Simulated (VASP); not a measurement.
# GaAs (F-43m) in VASP: a series of runs

The runs below take GaAs through single point, relaxation of cell and atoms, with LDA.

Everything below comes from runs of VASP 6.6.1. Logs are shortened: lines on timing, memory, paths and dates and some standing lists are left out, and cuts for length are marked.

### Step 1. The cell of the first run

It takes space group F-43m (No. 216, cubic). Conventional cell: a = 5.603 Å, b = 5.603 Å, c = 5.603 Å, α = 90.00°, β = 90.00°, γ = 90.00°. Within 3.2 Å of Ga (site symmetry -43m) lie 4 As at 2.43 Å. Within 3.2 Å of As (site symmetry -43m) lie 4 Ga at 2.43 Å.

### Step 2. Single point, LDA

INCAR reads:

```
SYSTEM = GaAs
ALGO = Normal
EDIFF = 1E-6
ENCUT = 500
GGA = CA
GGA_COMPAT = .FALSE.
ISIF = 2
ISMEAR = 0
LASPH = .TRUE.
LCHARG = .FALSE.
LREAL = .FALSE.
LWAVE = .FALSE.
NBANDS = 16
NELM = 120
PREC = Accurate
SIGMA = 0.02
```

KPOINTS reads:

```
k-points
0
G
  12 12 12
  0 0 0
```

POSCAR reads:

```
GaAs
1.0
    0.0000000000      2.8016907855      2.8016907855
    2.8016907855      0.0000000000      2.8016907855
    2.8016907855      2.8016907855      0.0000000000
Ga As
1 1
Direct
    0.0000000000      0.0000000000      0.0000000000
    0.7500000000      0.7500000000      0.7500000000
```

Potentials or basis: VASP PAW LDA potentials, release 64 (Ga_d, As).

Run with:

```console
> cat potpaw_LDA.64/Ga_d/POTCAR potpaw_LDA.64/As/POTCAR > POTCAR
> mpirun -np 1 vasp_std > vasp.out
```

OUTCAR:

```text
SYSTEM = GaAs
   EDIFF = 1E-6
   ENCUT = 500
   GGA = CA
   ISIF = 2
   ISMEAR = 0
   LASPH = .TRUE.
   LREAL = .FALSE.
   NELM = 120
   PREC = Accurate

 ion  position               nearest neighbor table
   1  0.000  0.000  0.000-   2 2.43   2 2.43   2 2.43   2 2.43
   2  0.750  0.750  0.750-   1 2.43   1 2.43   1 2.43   1 2.43

  LATTYP: Found a face centered cubic cell.
 ALAT       =     5.6033815710

  Lattice vectors:

 A1 = (   0.0000000000,   2.8016907855,   2.8016907855)
 A2 = (   2.8016907855,   0.0000000000,   2.8016907855)
 A3 = (   2.8016907855,   2.8016907855,   0.0000000000)

Analysis of symmetry for initial positions (statically):
=====================================================================
 Subroutine PRICEL returns:
 Original cell was already a primitive cell.

 Routine SETGRP: Setting up the symmetry group for a
 face centered cubic supercell.

 Subroutine GETGRP returns: Found 24 space group operations
 (whereof 24 operations were pure point group operations)
 out of a pool of 48 trial point group operations.

The static configuration has the point symmetry T_d .

Analysis of symmetry for dynamics (positions and initial velocities):
=====================================================================
 Subroutine PRICEL returns:
 Original cell was already a primitive cell.

 Routine SETGRP: Setting up the symmetry group for a
 face centered cubic supercell.

 Subroutine GETGRP returns: Found 24 space group operations
 (whereof 24 operations were pure point group operations)
 out of a pool of 48 trial point group operations.

The dynamic configuration has the point symmetry T_d .

 Subroutine INISYM returns: Found 24 space group operations
 (whereof 24 operations are pure point group operations),
 and found     1 'primitive' translations

----------------------------------------------------------------------------------------

                                     Primitive cell

  volume of cell :      43.9836

  direct lattice vectors                    reciprocal lattice vectors
     0.000000000  2.801690785  2.801690785    -0.178463663  0.178463663  0.178463663
     2.801690785  0.000000000  2.801690785     0.178463663 -0.178463663  0.178463663
     2.801690785  2.801690785  0.000000000     0.178463663  0.178463663 -0.178463663

  length of vectors
     3.962189106  3.962189106  3.962189106     0.309108132  0.309108132  0.309108132

  position of ions in fractional coordinates (direct lattice)
     0.000000000  0.000000000  0.000000000
     0.750000000  0.750000000  0.750000000

  ion indices of the primitive-cell ions
   primitive index   ion index
                 1           1
                 2           2

----------------------------------------------------------------------------------------

 KPOINTS: k-points

Automatic generation of k-mesh.
 Grid dimensions read from file:
 generate k-points for:   12   12   12

 Generating k-lattice:

  Cartesian coordinates                     Fractional coordinates (reciprocal lattice)
    -0.014871972  0.014871972  0.014871972     0.083333333  0.000000000  0.000000000
     0.014871972 -0.014871972  0.014871972     0.000000000  0.083333333  0.000000000
     0.014871972  0.014871972 -0.014871972     0.000000000  0.000000000  0.083333333

  Length of vectors
     0.025759011  0.025759011  0.025759011

  Shift w.r.t. Gamma in fractional coordinates (k-lattice)
     0.000000000  0.000000000  0.000000000

 Subroutine IBZKPT returns following result:
 ===========================================

 Found     72 irreducible k-points:

 Following reciprocal coordinates:
            Coordinates               Weight
  0.000000  0.000000  0.000000      1.000000
  0.083333  0.000000  0.000000      8.000000
  0.166667  0.000000  0.000000      8.000000
  0.250000  0.000000  0.000000      8.000000
  0.333333  0.000000  0.000000      8.000000
  0.416667  0.000000  0.000000      8.000000
[... 16 lines left out ...]
  0.500000  0.166667  0.000000     24.000000
 -0.416667  0.166667  0.000000     24.000000
 [... further k-points ...]
   k-points           NKPTS =     72   k-points in BZ     NKDIM =     72   number of bands    NBANDS=     16
   number of dos      NEDOS =    301   number of ions     NIONS =      2
   total plane-waves  NPLWV =  27000
   dimension x,y,z NGX =    30 NGY =   30 NGZ =   30
   dimension x,y,z NGXF=    60 NGYF=   60 NGZF=   60
   ions per type =               1   1
   NGX,Y,Z   is equivalent  to a cutoff of  12.59, 12.59, 12.59 a.u.
   NGXF,Y,Z  is equivalent  to a cutoff of  25.17, 25.17, 25.17 a.u.
 SYSTEM =  GaAs
   PREC   = accura    normal or accurate (medium, high low for compatibility)
   ISTART =      0    job   : 0-new  1-cont  2-samecut
   ICHARG =      2    charge: 1-file 2-atom 10-const
   ISPIN  =      1    spin polarized calculation?
   LNONCOLLINEAR =      F non collinear calculations
   LSORBIT =      F    spin-orbit coupling
   LASPH  =      T    aspherical Exc in radial PAW
   ENCUT  =  500.0 eV  36.75 Ry    6.06 a.u.   7.22  7.22  7.22*2*pi/ulx,y,z
   NELM   =    120;   NELMIN=  2; NELMDL= -5     # of ELM steps
   EDIFF  = 0.1E-05   stopping-criterion for ELM
   LREAL  =      F    real-space projection
   EDIFFG = 0.1E-04   stopping-criterion for IOM
   NSW    =      0    number of steps for IOM
   IBRION =     -1    ionic relax: 0-MD 1-quasi-New 2-CG
   NFREE  =      0    steps in history (QN), initial steepest desc. (CG)
   ISIF   =      2    stress and relaxation
   ISYM   =      2    0-nonsym 1-usesym 2-fastsym
   POTIM  = 0.5000    time-step for ionic-motion
   TEBEG  =    0.0;   TEEND  =   0.0 temperature during run
   PSTRESS=    0.0 pullay stress
   NELECT =      18.0000    total number of electrons
   NUPDOWN=      -1.0000    fix difference up-down
   EMIN   =  10.00;   EMAX   =-10.00  energy-range for DOS
   EFERMI =   0.00;   METHOD = LEGACY
   ISMEAR =     0;   SIGMA  =   0.02  broadening in eV -4-tet -1-fermi 0-gaus
   EFERMI_NEDOS =   21; number of points for ismear=-14 and -15
   IALGO  =     38    algorithm
   IMIX   =      4    mixing-type and parameters
     AMIX     =   0.40;   BMIX     =  1.00
     AMIX_MAG =   1.60;   BMIX_MAG =  1.00
  volume/ion in A,a.u.               =      21.99       148.41
  Fermi-wavevector in a.u.,A,eV,Ry     =   1.215445  2.296859 20.099990  1.477308
  Thomas-Fermi vector in A             =   2.350832
   LORBIT       =      0    0 simple, 1 ext, 2 COOP (PROOUT), +10 PAW based schemes
   GGA     = CA    functional components
   LHFCALC =     F    Hartree Fock is set to
   AEXX    =    0.0000 exact exchange contribution
   IVDW    =     0    specifies the selected vdW correction
   LEPSILON=     F    determine dielectric tensor
   LRPA    =     F    only Hartree local field effects (RPA)
 non-spin polarized calculation
 Gauss-broadening in eV      SIGMA  =   0.02
  energy-cutoff  :      500.00
  volume of cell :       43.98
 maximum number of plane-waves:      1139
 NGX is ok and might be reduce to    30

 number of electron      18.0000013 magnetization

 Free energy of the ion-electron system (eV)
  ---------------------------------------------------
  ext. energy  EPLUGINS =         0.00000000
  ---------------------------------------------------
  free energy    TOTEN  =        -9.64197154 eV

  energy without entropy =       -9.64197154  energy(sigma->0) =       -9.64197154

 E-fermi :   4.2131     XC(G=0): -10.0314

 val. band max:        4.0595317936   @ k =   0.0000   0.0000   0.0000
 cond. band min:       4.5949185119   @ k =   0.0000   0.0000   0.0000
 fundamental gap:      0.5353867183
 Fermi energy:         4.2130861375

 k-point     1 :       0.0000    0.0000    0.0000
  band No.  band energies     occupation
      1     -10.9184      2.00000
      2     -10.9184      2.00000
      3     -10.9184      2.00000
      4     -10.8336      2.00000
      5     -10.8336      2.00000
      6      -8.9002      2.00000
[... 8 lines left out ...]
     15      14.2986      0.00000
     16      14.2986      0.00000

 k-point     2 :       0.0833    0.0000    0.0000
  band No.  band energies     occupation
      1     -10.9253      2.00000
      2     -10.9167      2.00000
      3     -10.9167      2.00000
      4     -10.8337      2.00000
      5     -10.8337      2.00000
      6      -8.8153      2.00000
[... 8 lines left out ...]
     15      13.7027      0.00000
     16      13.7027      0.00000

 k-point     3 :       0.1667    0.0000    0.0000
  band No.  band energies     occupation
      1     -10.9429      2.00000
      2     -10.9120      2.00000
      3     -10.9120      2.00000
      4     -10.8338      2.00000
      5     -10.8338      2.00000
      6      -8.5676      2.00000
[... 8 lines left out ...]
     15      13.1269      0.00000
     16      13.1269      0.00000

 k-point     4 :       0.2500    0.0000    0.0000
  band No.  band energies     occupation
      1     -10.9650      2.00000
      2     -10.9063      2.00000
      3     -10.9063      2.00000
      4     -10.8333      2.00000
      5     -10.8333      2.00000
      6      -8.1807      2.00000
[... 8 lines left out ...]
     15      13.1086      0.00000
     16      13.1086      0.00000

 k-point     5 :       0.3333    0.0000    0.0000
  band No.  band energies     occupation
      1     -10.9853      2.00000
      2     -10.9014      2.00000
      3     -10.9014      2.00000
      4     -10.8319      2.00000
      5     -10.8319      2.00000
      6      -7.7049      2.00000
[... 8 lines left out ...]
     15      13.7653      0.00000
     16      13.7653      0.00000

 k-point     6 :       0.4167    0.0000    0.0000
  band No.  band energies     occupation
      1     -10.9993      2.00000
      2     -10.8985      2.00000
      3     -10.8985      2.00000
      4     -10.8302      2.00000
      5     -10.8302      2.00000
      6      -7.2549      2.00000
[... 8 lines left out ...]
     15      14.9389      0.00000
     16      14.9389      0.00000

 k-point     7 :       0.5000    0.0000    0.0000
  band No.  band energies     occupation
      1     -11.0043      2.00000
      2     -10.8976      2.00000
      3     -10.8976      2.00000
      4     -10.8295      2.00000
      5     -10.8295      2.00000
      6      -7.0519      2.00000
[... 8 lines left out ...]
     15      16.0107      0.00000
     16      16.0107      0.00000

 k-point     8 :       0.0833    0.0833    0.0000
  band No.  band energies     occupation
      1     -10.9293      2.00000
      2     -10.9150      2.00000
      3     -10.9150      2.00000
      4     -10.8350      2.00000
      5     -10.8326      2.00000
      6      -8.7870      2.00000
[... 8 lines left out ...]
     15      12.9179      0.00000
     16      14.4123      0.00000

 k-point     9 :       0.1667    0.0833    0.0000
  band No.  band energies     occupation
      1     -10.9436      2.00000
      2     -10.9113      2.00000
      3     -10.9104      2.00000
      4     -10.8364      2.00000
      5     -10.8318      2.00000
      6      -8.5936      2.00000
[... 8 lines left out ...]
     15      13.0438      0.00000
     16      14.0642      0.00000
[... 172 lines left out ...]
 k-point    19 :       0.1667    0.1667    0.0000
  band No.  band energies     occupation
      1     -10.9558      2.00000
      2     -10.9056      2.00000
      3     -10.9056      2.00000
      4     -10.8394      2.00000
      5     -10.8301      2.00000
      6      -8.4570      2.00000
[... 8 lines left out ...]
     15      13.6385      0.00000
     16      14.7523      0.00000

 k-point    20 :       0.2500    0.1667    0.0000
  band No.  band energies     occupation
      1     -10.9722      2.00000
      2     -10.9003      2.00000
      3     -10.8994      2.00000
      4     -10.8419      2.00000
      5     -10.8287      2.00000
      6      -8.1690      2.00000
[... 8 lines left out ...]
     15      14.5260      0.00000
     16      14.7503      0.00000

 k-point    21 :       0.3333    0.1667    0.0000
  band No.  band energies     occupation
      1     -10.9885      2.00000
      2     -10.8964      2.00000
      3     -10.8937      2.00000
      4     -10.8426      2.00000
      5     -10.8275      2.00000
      6      -7.7591      2.00000
[... 8 lines left out ...]
     15      14.7790      0.00000
     16      15.0697      0.00000

 k-point    22 :       0.4167    0.1667    0.0000
  band No.  band energies     occupation
      1     -11.0014      2.00000
      2     -10.8941      2.00000
      3     -10.8900      2.00000
      4     -10.8410      2.00000
      5     -10.8270      2.00000
      6      -7.2932      2.00000
[... 8 lines left out ...]
     15      15.0309      0.00000
     16      15.9467      0.00000

 k-point    23 :       0.5000    0.1667    0.0000
  band No.  band energies     occupation
      1     -11.0086      2.00000
      2     -10.8933      2.00000
      3     -10.8887      2.00000
      4     -10.8378      2.00000
      5     -10.8280      2.00000
      6      -6.9175      2.00000
[... 8 lines left out ...]
     15      15.6378      0.00000
     16      16.0383      0.00000

 k-point    24 :      -0.4167    0.1667    0.0000
  band No.  band energies     occupation
      1     -11.0086      2.00000
      2     -10.8936      2.00000
      3     -10.8897      2.00000
      4     -10.8346      2.00000
      5     -10.8307      2.00000
      6      -6.8559      2.00000
[... 8 lines left out ...]
     15      14.4883      0.00000
     16      15.1638      0.00000

 [... further k-points ...]
[... 5 lines left out ...]
  --------------------------------------------------------------------------------------
  -------------------------------------------------------------------------------------
  Total        0.0850909      0.0850909      0.0850909      0.0000000      0.0000000     -0.0000000
  in kB        3.0995806      3.0995806      3.0995806      0.0000000      0.0000000     -0.0000000
  external PRESSURE =       3.0995806 kB  Pullay stress =       0.0000000 kB

 VOLUME and BASIS-vectors are now :
 -----------------------------------------------------------------------------
  energy-cutoff  :      500.00
  volume of cell :       43.98
      direct lattice vectors                 reciprocal lattice vectors
     0.000000000  2.801690785  2.801690785    -0.178463663  0.178463663  0.178463663
     2.801690785  0.000000000  2.801690785     0.178463663 -0.178463663  0.178463663
     2.801690785  2.801690785  0.000000000     0.178463663  0.178463663 -0.178463663

 POSITION                                       TOTAL-FORCE (eV/Angst)
 -----------------------------------------------------------------------------------
      0.00000      0.00000      0.00000        -0.000000      0.000000      0.000000
      4.20254      4.20254      4.20254         0.000000     -0.000000     -0.000000
 -----------------------------------------------------------------------------------
    total drift:                                0.000000      0.000000      0.000000

  FREE ENERGIE OF THE ION-ELECTRON SYSTEM (eV)
  ---------------------------------------------------
  free  energy   TOTEN  =        -9.6419715358 eV

  energy  without entropy=       -9.6419715358  energy(sigma->0) =       -9.64197154
```

It took 47 s on 1 thread of Intel Xeon (Emerald Rapids), shared host; peak memory 0.18 GiB.

What came out:

* Free energy: -9.6420 eV
* Pressure: 0.3 GPa
* Band gap on the k mesh: 0.54 eV

Levels at points of the mesh, in eV from the valence-band top:
```tsv
k point	band 5	band 6	band 7	band 8	band 9	band 10	band 11	band 12	band 13	band 14
(0.00, 0.00, 0.00)	-14.89	-12.96	0.00	0.00	0.00	0.54	3.68	3.68	3.68	7.43
(0.50, 0.00, 0.00)	-14.89	-11.11	-6.84	-1.19	-1.19	0.94	4.59	4.59	7.59	10.41
(0.50, 0.50, 0.00)	-14.88	-10.34	-7.00	-2.79	-2.79	1.29	1.54	10.26	10.26	11.04
```

Caveat: semilocal functionals underestimate gaps, and a narrow one can read as zero. A k mesh can miss the band edges.

### Step 3. Relaxation of cell and atoms, LDA

INCAR reads:

```
PREC     = Accurate       # precision mode
ENCUT    = 500            # plane-wave cutoff, eV
EDIFF    = 1E-7           # SCF threshold, eV
ISMEAR   = 0              # smearing method
SIGMA    = 0.02           # smearing width, eV
LREAL    = False          # projectors in reciprocal space
LASPH    = True           # aspherical terms in the spheres
NELM     = 120            # most SCF steps
ALGO     = Normal         # electronic algorithm
ISIF     = 3              # what is computed and relaxed
LWAVE    = False          # write WAVECAR
LCHARG   = False          # write CHGCAR
IBRION   = 2              # ionic algorithm
NSW      = 100            # ionic steps
EDIFFG   = -0.005         # ionic threshold
GGA_COMPAT= False        
NELMIN   = 4
```

KPOINTS reads:

```
regular mesh
0
Gamma
  12 12 12
```

POSCAR is that of step 2.

Potentials or basis: VASP PAW LDA potentials, release 64 (Ga_d, As).

Run with:

```console
> cat potpaw_LDA.64/Ga_d/POTCAR potpaw_LDA.64/As/POTCAR > POTCAR
> mpirun -np 1 vasp_std > vasp.out
```

Wall time 1.9 min (1 thread of AMD EPYC (Zen 3), shared host); peak memory 0.15 GiB.

The run converged. Its results:

| Property | Result |
| --- | --- |
| Free energy | -9.6421 eV |
| Relaxed volume | 22.08 Å³/atom |
| Relaxed cell | a = 3.968 Å, b = 3.968 Å, c = 3.968 Å, α = 60.00°, β = 60.00°, γ = 60.00° |
| Space group after relaxing (to 0.1 Å) | F-43m (No. 216) |
| Energy gained by relaxing | 0.1 meV/atom |
| Ionic steps | 3 |
| Pressure after relaxing | 0.0 GPa |
| Band gap on the k mesh | 0.50 eV |

The path:
```tsv
step	energy change (eV)	largest force (eV/Å)	pressure (GPa)	volume (Å³)
1	0.0000	0.0000	0.31	43.98
2	-0.0001	0.0000	-0.15	44.26
3	-0.0002	0.0000	0.02	44.17
```

Final structure:
```
Ga As
1.0
     0.00000    2.80554    2.80554
     2.80554    0.00000    2.80554
     2.80554    2.80554    0.00000
Ga As
1 1
Direct
  0.00000 0.00000 0.00000
  0.75000 0.75000 0.75000
```

Levels at points of the mesh, in eV from the valence-band top:
```tsv
k point	band 6	band 7	band 8	band 9	band 10	band 11	band 12	band 13
(0.00, 0.00, 0.00)	-12.93	0.00	0.00	0.00	0.50	3.68	3.68	3.68
(0.50, 0.00, 0.00)	-11.09	-6.82	-1.18	-1.18	0.93	4.59	4.59	7.59
(0.50, 0.50, 0.00)	-10.32	-6.98	-2.77	-2.77	1.30	1.54	10.22	10.22
```

Caveat: semilocal functionals underestimate gaps, and a narrow one can read as zero. A k mesh can miss the band edges.
